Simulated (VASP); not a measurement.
## GaNi: single point with LDA

GaNi:

```
CELL_PARAMETERS angstrom
2.88600 0.00000 0.00000
0.00000 2.88600 0.00000
0.00000 0.00000 2.88600
ATOMIC_POSITIONS crystal
Ga 0.00227 0.02195 0.99983
Ni 0.52443 0.50790 0.50061
```

```
Program             : VASP 6.6.1
Task                : single point
Functional          : LDA
Potentials or basis : VASP PAW LDA potentials, release 64 (Ga_d, Ni)
Cutoff              : 520 eV
k mesh              : 7 × 7 × 7
Occupations         : fermi-dirac, width 0.1 eV
Spin                : collinear spin, ferromagnetic start
Starting moments    : [0.0, 1.0] μB
```

The pressure is -7.2 GPa, the largest force is 0.338 eV/Å and the net moment is 0.00 μB per cell. The valence electrons inside the program's atomic spheres are Ga 11.76; Ni 9.43.

Forces in eV/Å, atoms in the order of the input:
```
Ga   0.284 -0.183  0.010
Ni  -0.284  0.183 -0.010
```

Stress tensor (GPa, compression positive):
```
-7.34 -0.41  0.02
-0.41 -7.20 -0.01
 0.02 -0.01 -7.10
```

Levels at points of the mesh, in eV from the Fermi level:
Spin up:
```csv
k point,band 8,band 9,band 10,band 11,band 12,band 13,band 14,band 15
"(0.00, 0.00, 0.00)",-3.05,-1.57,-1.57,-1.57,4.77,4.78,4.80,10.57
```
Spin down:
```tsv
k point	band 9	band 10	band 11	band 12	band 13	band 14
(0.00, 0.00, 0.00)	-1.57	-1.57	-1.57	4.77	4.78	4.80
```

It took 2.6 min on 1 thread of Oxide Virtual Turin-like Processor, on a shared host, peak memory 0.21 GiB.
